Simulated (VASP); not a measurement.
Runs of VASP 6.6.1 on Dy. The structure is that of space group Pm-3m (No. 221), or close to it. The cells are those of the table. This isn't the form of Dy at room conditions, which is hcp.

```tsv
task	cell	k mesh for the DOS	occupations for the DOS	gap on the mesh (eV)	pressure (GPa)	moment (μB)
single point	a = 3.261 Å, 1 atom	-	-	none	0.4	4.63
electric field gradients	a = 3.343 Å, 1 atom	-	-	none	(b)	4.61
single point	a = 3.289 Å, 1 atom	17 × 17 × 17	tetrahedron	-	-	4.62
electric field gradients	a = 3.233 Å, 1 atom	-	-	none	(a)	4.65
```

Alike in all rows: level PBE; potentials or basis VASP PAW PBE potentials, release 64 (Dy); spin collinear, ferromagnetic start; k mesh 11 × 11 × 11; cutoff (eV) 520; smearing fermi-dirac 0.03 eV.

Problem. Estimate the missing entries.

Solution. (a) 0.8; (b) -0.7.

Caveats: the magnetic or orbital state may not be the lowest; spin-orbit coupling is left out, which moves the levels of the heavy elements; semilocal functionals describe open f shells poorly, which spoils levels, moments and volumes.

A k mesh can miss the band edges, and the runs leave out spin-orbit coupling on Dy.

A gap of «none» marks levels without a gap at the run's occupations.

Cost: 4 timed runs behind this took 1.7 to 2.8 min of wall time each, on one MPI rank of Intel Xeon Platinum 8124M (Skylake/Cascade Lake). For example: PBE single point, 1.7 min. Launch command: `mpirun -np 1 vasp_std > vasp.out`. The hosts were shared, so the times are rough.
